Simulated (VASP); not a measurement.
# YZr (P-6m2) in VASP: a series of runs

YZr is run at these levels: LDA; tasks: single point.

Everything below comes from runs of VASP 6.6.1. Logs are shortened: lines on timing, memory, paths and dates and some standing lists are left out, and cuts for length are marked.

## Step 1: The cell of the first run

Symmetry: P-6m2, No. 187, hexagonal system. The conventional cell has a = 3.424 Å, b = 3.424 Å, c = 4.862 Å, α = 90.00°, β = 90.00°, γ = 120.00°. Y (site symmetry -6m2) has 6 Zr at 3.13 Å and 6 Y at 3.42 Å within 4.1 Å. Within 4.1 Å of Zr (site symmetry -6m2) lie 6 Y at 3.13 Å and 6 Zr at 3.42 Å.

## Step 2: Single point, LDA (strain -0.1000 x Voigt [0, 0, 1, 0, 0, 0])

Input file INCAR:

```
PREC = Accurate
ENCUT = 500
EDIFF = 1E-6
ISMEAR = 0
SIGMA = 0.15
LREAL = F
LASPH = T
NELM = 120
ALGO = Normal
ISIF = 2
LWAVE = F
LCHARG = T
LELF = T
LVHAR = T
NBANDS = 18
GGA_COMPAT = F
```

Input file KPOINTS:

```
regular mesh
0
Gamma
  18 18 10
```

Input file POSCAR:

```
YZr
1.0
    3.4235833799      0.0000000000      0.0000000000
   -1.7117916900      2.9649101790      0.0000000000
    0.0000000000      0.0000000000      4.8623283000
Y Zr
1 1
Direct
    0.6666666667      0.3333333333      0.5000000000
    0.3333333333      0.6666666667      0.0000000000
```

Potentials or basis: VASP PAW LDA potentials, release 64 (Y_sv, Zr_sv).

On the command line:

```sh
$ cat potpaw_LDA.64/Y_sv/POTCAR potpaw_LDA.64/Zr_sv/POTCAR > POTCAR
$ mpirun -np 1 vasp_std > vasp.out
```

OUTCAR:

```text
PREC = Accurate
   ENCUT = 500
   EDIFF = 1E-6
   ISMEAR = 0
   LREAL = F
   LASPH = T
   NELM = 120
   ISIF = 2

 ion  position               nearest neighbor table
   1  0.667  0.333  0.500-   2 3.13   2 3.13   2 3.13   2 3.13   2 3.13   2 3.13
   2  0.333  0.667  0.000-   1 3.13   1 3.13   1 3.13   1 3.13   1 3.13   1 3.13

  LATTYP: Found a hexagonal cell.
 ALAT       =     3.4235833799
 C/A-ratio  =     1.4202453279

  Lattice vectors:

 A1 = (   3.4235833799,   0.0000000000,   0.0000000000)
 A2 = (  -1.7117916900,   2.9649101790,   0.0000000000)
 A3 = (   0.0000000000,   0.0000000000,   4.8623283000)

Analysis of symmetry for initial positions (statically):
=====================================================================
 Subroutine PRICEL returns:
 Original cell was already a primitive cell.

 Routine SETGRP: Setting up the symmetry group for a
 hexagonal supercell.

 Subroutine GETGRP returns: Found 12 space group operations
 (whereof 12 operations were pure point group operations)
 out of a pool of 24 trial point group operations.

The static configuration has the point symmetry D_3h.

Analysis of symmetry for dynamics (positions and initial velocities):
=====================================================================
 Subroutine PRICEL returns:
 Original cell was already a primitive cell.

 Routine SETGRP: Setting up the symmetry group for a
 hexagonal supercell.

 Subroutine GETGRP returns: Found 12 space group operations
 (whereof 12 operations were pure point group operations)
 out of a pool of 24 trial point group operations.

The dynamic configuration has the point symmetry D_3h.

 Subroutine INISYM returns: Found 12 space group operations
 (whereof 12 operations are pure point group operations),
 and found     1 'primitive' translations

----------------------------------------------------------------------------------------

                                     Primitive cell

  volume of cell :      49.3556

  direct lattice vectors                    reciprocal lattice vectors
     3.423583380  0.000000000  0.000000000     0.292091615  0.168639173  0.000000000
    -1.711791690  2.964910179  0.000000000     0.000000000  0.337278346  0.000000000
     0.000000000  0.000000000  4.862328300     0.000000000  0.000000000  0.205662789

  length of vectors
     3.423583380  3.423583380  4.862328300     0.337278346  0.337278346  0.205662789

  position of ions in fractional coordinates (direct lattice)
     0.666666667  0.333333333  0.500000000
     0.333333333  0.666666667  0.000000000

  ion indices of the primitive-cell ions
   primitive index   ion index
                 1           1
                 2           2

----------------------------------------------------------------------------------------

 KPOINTS: regular mesh

Automatic generation of k-mesh.
 Grid dimensions read from file:
 generate k-points for:   18   18   10

 Generating k-lattice:

  Cartesian coordinates                     Fractional coordinates (reciprocal lattice)
     0.016227312  0.009368843  0.000000000     0.055555556  0.000000000  0.000000000
     0.000000000  0.018737686  0.000000000     0.000000000  0.055555556  0.000000000
     0.000000000  0.000000000  0.020566279     0.000000000  0.000000000  0.100000000

  Length of vectors
     0.018737686  0.018737686  0.020566279

  Shift w.r.t. Gamma in fractional coordinates (k-lattice)
     0.000000000  0.000000000  0.000000000

 Subroutine IBZKPT returns following result:
 ===========================================

 Found    222 irreducible k-points:

 Following reciprocal coordinates:
            Coordinates               Weight
  0.000000  0.000000  0.000000      1.000000
  0.055556  0.000000  0.000000      6.000000
  0.111111  0.000000  0.000000      6.000000
  0.166667  0.000000  0.000000      6.000000
  0.222222  0.000000  0.000000      6.000000
  0.277778  0.000000  0.000000      6.000000
[... 16 lines left out ...]
  0.333333  0.111111  0.000000     12.000000
  0.388889  0.111111  0.000000     12.000000
 [... further k-points ...]
   k-points           NKPTS =    222   k-points in BZ     NKDIM =    222   number of bands    NBANDS=     18
   number of dos      NEDOS =    301   number of ions     NIONS =      2
   total plane-waves  NPLWV =  28224
   dimension x,y,z NGX =    28 NGY =   28 NGZ =   36
   dimension x,y,z NGXF=    56 NGYF=   56 NGZF=   72
   ions per type =               1   1
   NGX,Y,Z   is equivalent  to a cutoff of  13.60, 13.60, 12.31 a.u.
   NGXF,Y,Z  is equivalent  to a cutoff of  27.19, 27.19, 24.62 a.u.
 SYSTEM =  unknown system
   PREC   = accura    normal or accurate (medium, high low for compatibility)
   ISTART =      0    job   : 0-new  1-cont  2-samecut
   ICHARG =      2    charge: 1-file 2-atom 10-const
   ISPIN  =      1    spin polarized calculation?
   LNONCOLLINEAR =      F non collinear calculations
   LSORBIT =      F    spin-orbit coupling
   LASPH  =      T    aspherical Exc in radial PAW
   ENCUT  =  500.0 eV  36.75 Ry    6.06 a.u.   6.24  6.24  8.87*2*pi/ulx,y,z
   NELM   =    120;   NELMIN=  2; NELMDL= -5     # of ELM steps
   EDIFF  = 0.1E-05   stopping-criterion for ELM
   LREAL  =      F    real-space projection
   EDIFFG = 0.1E-04   stopping-criterion for IOM
   NSW    =      0    number of steps for IOM
   IBRION =     -1    ionic relax: 0-MD 1-quasi-New 2-CG
   NFREE  =      0    steps in history (QN), initial steepest desc. (CG)
   ISIF   =      2    stress and relaxation
   ISYM   =      2    0-nonsym 1-usesym 2-fastsym
   POTIM  = 0.5000    time-step for ionic-motion
   TEBEG  =    0.0;   TEEND  =   0.0 temperature during run
   PSTRESS=    0.0 pullay stress
   NELECT =      23.0000    total number of electrons
   NUPDOWN=      -1.0000    fix difference up-down
   EMIN   =  10.00;   EMAX   =-10.00  energy-range for DOS
   EFERMI =   0.00;   METHOD = LEGACY
   ISMEAR =     0;   SIGMA  =   0.15  broadening in eV -4-tet -1-fermi 0-gaus
   EFERMI_NEDOS =   21; number of points for ismear=-14 and -15
   IALGO  =     38    algorithm
   IMIX   =      4    mixing-type and parameters
     AMIX     =   0.40;   BMIX     =  1.00
     AMIX_MAG =   1.60;   BMIX_MAG =  1.00
  volume/ion in A,a.u.               =      24.68       166.53
  Fermi-wavevector in a.u.,A,eV,Ry     =   1.269225  2.398487 21.918053  1.610931
  Thomas-Fermi vector in A             =   2.402277
   LORBIT       =      0    0 simple, 1 ext, 2 COOP (PROOUT), +10 PAW based schemes
   GGA     = CA    functional components
   LHFCALC =     F    Hartree Fock is set to
   AEXX    =    0.0000 exact exchange contribution
   IVDW    =     0    specifies the selected vdW correction
   LEPSILON=     F    determine dielectric tensor
   LRPA    =     F    only Hartree local field effects (RPA)
 non-spin polarized calculation
 Gauss-broadening in eV      SIGMA  =   0.15
  energy-cutoff  :      500.00
  volume of cell :       49.36
 maximum number of plane-waves:      1278
 NGX is ok and might be reduce to    28

 number of electron      22.9999999 magnetization

 Free energy of the ion-electron system (eV)
  ---------------------------------------------------
  ext. energy  EPLUGINS =         0.00000000
  ---------------------------------------------------
  free energy    TOTEN  =       -15.93163988 eV

  energy without entropy =      -15.90430863  energy(sigma->0) =      -15.91797425

 E-fermi :   6.1128     XC(G=0): -10.9169

 val. band max:        6.0971137067   @ k =   0.4444   0.0556   0.3000
 cond. band min:       6.1161214258   @ k =   0.4444   0.0000   0.3000
 fundamental gap:      0.0190077191
 Fermi energy:         6.1127548262

 k-point     1 :       0.0000    0.0000    0.0000
  band No.  band energies     occupation
      1     -42.2756      2.00000
      2     -35.5768      2.00000
      3     -20.6477      2.00000
      4     -20.2150      2.00000
      5     -20.2150      2.00000
      6     -15.7332      2.00000
[... 10 lines left out ...]
     17       8.7629      0.00000
     18       8.7966      0.00000

 k-point     2 :       0.0556    0.0000    0.0000
  band No.  band energies     occupation
      1     -42.2743      2.00000
      2     -35.5745      2.00000
      3     -20.6443      2.00000
      4     -20.2276      2.00000
      5     -20.2181      2.00000
      6     -15.7333      2.00000
[... 10 lines left out ...]
     17       8.6919      0.00000
     18       8.9597      0.00000

 k-point     3 :       0.1111    0.0000    0.0000
  band No.  band energies     occupation
      1     -42.2705      2.00000
      2     -35.5677      2.00000
      3     -20.6343      2.00000
      4     -20.2635      2.00000
      5     -20.2269      2.00000
      6     -15.7334      2.00000
[... 10 lines left out ...]
     17       8.9022      0.00000
     18       9.2670      0.00000

 k-point     4 :       0.1667    0.0000    0.0000
  band No.  band energies     occupation
      1     -42.2647      2.00000
      2     -35.5572      2.00000
      3     -20.6191      2.00000
      4     -20.3181      2.00000
      5     -20.2404      2.00000
      6     -15.7337      2.00000
[... 10 lines left out ...]
     17       9.2457      0.00000
     18       9.6139      0.00000

 k-point     5 :       0.2222    0.0000    0.0000
  band No.  band energies     occupation
      1     -42.2576      2.00000
      2     -35.5443      2.00000
      3     -20.6003      2.00000
      4     -20.3846      2.00000
      5     -20.2568      2.00000
      6     -15.7340      2.00000
[... 10 lines left out ...]
     17       9.7109      0.00000
     18       9.9946      0.00000

 k-point     6 :       0.2778    0.0000    0.0000
  band No.  band energies     occupation
      1     -42.2500      2.00000
      2     -35.5306      2.00000
      3     -20.5802      2.00000
      4     -20.4545      2.00000
      5     -20.2742      2.00000
      6     -15.8374      2.00000
[... 10 lines left out ...]
     17      10.2802      0.00000
     18      10.4176      0.00000

 k-point     7 :       0.3333    0.0000    0.0000
  band No.  band energies     occupation
      1     -42.2428      2.00000
      2     -35.5176      2.00000
      3     -20.5612      2.00000
      4     -20.5195      2.00000
      5     -20.2906      2.00000
      6     -15.9509      2.00000
[... 10 lines left out ...]
     17      10.8925      0.00000
     18      10.9272      0.00000

 k-point     8 :       0.3889    0.0000    0.0000
  band No.  band energies     occupation
      1     -42.2370      2.00000
      2     -35.5070      2.00000
      3     -20.5720      2.00000
      4     -20.5457      2.00000
      5     -20.3038      2.00000
      6     -16.0416      2.00000
[... 10 lines left out ...]
     17      11.4139      0.00000
     18      11.6101      0.00000
[... 229 lines left out ...]
     17       9.4045      0.00000
     18       9.8221      0.00000

 k-point    20 :       0.1667    0.1111    0.0000
  band No.  band energies     occupation
      1     -42.2548      2.00000
      2     -35.5393      2.00000
      3     -20.5930      2.00000
      4     -20.4014      2.00000
      5     -20.2724      2.00000
      6     -15.7432      2.00000
[... 10 lines left out ...]
     17       9.7731      0.00000
     18      10.2550      0.00000

 k-point    21 :       0.2222    0.1111    0.0000
  band No.  band energies     occupation
      1     -42.2476      2.00000
      2     -35.5264      2.00000
      3     -20.5741      2.00000
      4     -20.4618      2.00000
      5     -20.2942      2.00000
      6     -15.8493      2.00000
[... 10 lines left out ...]
     17      10.1771      0.00000
     18      10.7948      0.00000

 k-point    22 :       0.2778    0.1111    0.0000
  band No.  band energies     occupation
      1     -42.2409      2.00000
      2     -35.5142      2.00000
      3     -20.5562      2.00000
      4     -20.5180      2.00000
      5     -20.3146      2.00000
      6     -15.9468      2.00000
[... 10 lines left out ...]
     17      10.6137      0.00000
     18      11.4054      0.00000

 k-point    23 :       0.3333    0.1111    0.0000
  band No.  band energies     occupation
      1     -42.2354      2.00000
      2     -35.5042      2.00000
      3     -20.5635      2.00000
      4     -20.5417      2.00000
      5     -20.3312      2.00000
      6     -16.0249      2.00000
[... 10 lines left out ...]
     17      11.0886      0.00000
     18      12.0038      0.00000

 k-point    24 :       0.3889    0.1111    0.0000
  band No.  band energies     occupation
      1     -42.2318      2.00000
      2     -35.4977      2.00000
      3     -20.5930      2.00000
      4     -20.5321      2.00000
      5     -20.3420      2.00000
      6     -16.0752      2.00000
[... 10 lines left out ...]
     17      11.5611      0.00000
     18      12.4435      0.00000

 [... further k-points ...]

------------------------ aborting loop because EDIFF is reached ----------------------------------------

  FORCE on cell =-STRESS in cart. coord.  units (eV):
  Direction    XX          YY          ZZ          XY          YZ          ZX
  --------------------------------------------------------------------------------------
  -------------------------------------------------------------------------------------
  Total       -0.3395317     -0.3395317      2.3732680      0.0000000      0.0000000     -0.0000000
  in kB      -11.0218416    -11.0218416     77.0407750      0.0000000      0.0000000     -0.0000000
  external PRESSURE =      18.3323639 kB  Pullay stress =       0.0000000 kB

 VOLUME and BASIS-vectors are now :
 -----------------------------------------------------------------------------
  energy-cutoff  :      500.00
  volume of cell :       49.36
      direct lattice vectors                 reciprocal lattice vectors
     3.423583380  0.000000000  0.000000000     0.292091615  0.168639173  0.000000000
    -1.711791690  2.964910179  0.000000000     0.000000000  0.337278346  0.000000000
     0.000000000  0.000000000  4.862328300     0.000000000  0.000000000  0.205662789

 POSITION                                       TOTAL-FORCE (eV/Angst)
 -----------------------------------------------------------------------------------
      1.71179      0.98830      2.43116         0.000000      0.000000      0.000000
     -0.00000      1.97661      0.00000        -0.000000      0.000000      0.000000
 -----------------------------------------------------------------------------------
    total drift:                                0.000000     -0.000000     -0.000000

  FREE ENERGIE OF THE ION-ELECTRON SYSTEM (eV)
  ---------------------------------------------------
  free  energy   TOTEN  =       -15.9316398750 eV

  energy  without entropy=      -15.9043086325  energy(sigma->0) =      -15.91797425
```

Wall time 4 min (1 thread of Intel Xeon 8259CL, shared host); peak memory 0.34 GiB.

What came out:

```
Free energy            : -15.9316 eV
Pressure               : 1.8 GPa
Band gap on the k mesh : zero (an odd number of electrons rules out a gap without spin polarisation)
```

Caveat: the cell differs from its parent crystal (strain -0.1000 x Voigt [0, 0, 1, 0, 0, 0]); the stress differs along the axes, from -1 to 8 GPa.

## Step 3: Single point, LDA (strain +0.0250 x Voigt [0, 0, 1, 0, 0, 0])

Input file INCAR:

```
  PREC = Accurate
  ENCUT = 500
  EDIFF = 1E-6
  ISMEAR = 0
  SIGMA = 0.15
  LREAL = False
  LASPH = True
  NELM = 120
  ALGO = Normal
  ISIF = 2
  LWAVE = False
  LCHARG = False
  NBANDS = 18
  GGA_COMPAT = False
```

Input file KPOINTS:

```
Automatic mesh
0
Gamma
  18 18 10
```

Changes to POSCAR since step 2:

```diff
@@ -4,3 +4,3 @@
    -1.7117916900      2.9649101790      0.0000000000
-    0.0000000000      0.0000000000      4.8623283000
+    0.0000000000      0.0000000000      5.5376516750
 Y Zr
```

Potentials or basis: VASP PAW LDA potentials, release 64 (Y_sv, Zr_sv).

On the command line:

```sh
$ cat potpaw_LDA.64/Y_sv/POTCAR potpaw_LDA.64/Zr_sv/POTCAR > POTCAR
$ mpirun -np 1 vasp_std > vasp.out
```

Wall time 5.4 min (1 thread of Intel Xeon 8259CL, shared host); peak memory 0.37 GiB.

Results (log left out):

```
Free energy            : -15.8998 eV
Pressure               : -6.6 GPa
Band gap on the k mesh : zero (an odd number of electrons rules out a gap without spin polarisation)
```

Stress tensor (GPa, compression positive):
```
-6.09  0.00  0.00
 0.00 -6.09  0.00
 0.00  0.00 -7.74
```

Levels at points of the mesh, in eV from the Fermi level:
```
           k point  band 10  band 11  band 12  band 13  band 14  band 15
(0.00, 0.00, 0.00)    -2.28     1.05     1.13     1.13     1.43     2.33
(0.50, 0.00, 0.00)    -1.63    -1.32     0.06     1.11     1.13     1.76
(0.00, 0.00, 0.50)    -3.36     0.19     0.91     1.00     1.00     1.58
(0.50, 0.00, 0.50)    -2.00    -0.52    -0.19     1.37     1.92     2.00
```

Caveat: the cell differs from its parent crystal (strain +0.0250 x Voigt [0, 0, 1, 0, 0, 0]); the cell stands under tension.
